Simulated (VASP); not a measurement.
Input of a VASP 6.6.1 run:

INCAR

```
  PREC = Accurate
  ENCUT = 520
  EDIFF = 1E-6
  ISMEAR = -1
  SIGMA = 0.02
  LREAL = F
  LASPH = T
  NELM = 100
  ALGO = Normal
  ISIF = 2
  LWAVE = F
  LCHARG = F
  LDIPOL = T
  IDIPOL = 3
  DIPOL = 0.5 0.5 0.299
  GGA = PE
  NBANDS = 18
```

File KPOINTS:

```
Automatic mesh
0
Gamma
  12 12 1
```

File POSCAR:

```
PtSe2
1.0
    3.6102165854      0.0000000000      0.0000000000
   -1.8051082927      3.1265392762      0.0000000000
    0.0000000000      0.0000000000     30.0620632936
Pt Se
1 2
Direct
    0.0000000000      0.0000000000      0.2993806484
    0.3333333333      0.6666666667      0.3449279728
    0.6666666667      0.3333333333      0.2538333239
```

Potentials or basis: VASP PAW PBE potentials, release 64 (Pt, Se).

Run with:

```sh
$ cat potpaw_PBE.64/Pt/POTCAR potpaw_PBE.64/Se/POTCAR > POTCAR
$ mpirun -np 1 vasp_std > vasp.out
```

Problem. Estimate the band gap on the k mesh.

Solution. 1.23 eV, indirect (least direct gap 1.57 eV).

Problem. Predict the largest force.

Solution. 0.225 eV/Å.

Forces in eV/Å, atoms in the order of the input:
```
Pt   0.000  0.000  0.000
Se   0.000  0.000  0.225
Se   0.000  0.000 -0.225
```

Caveat: the cell differs from its parent crystal (strain -2.5%); spin-orbit coupling is left out, which moves the levels of the heavy elements.

The PBE single point behind this (3 atoms in its input) took 2.1 min (wall time) on one MPI rank of Intel Xeon Platinum 8259CL (Skylake/Cascade Lake). The host was shared, so the time is rough.
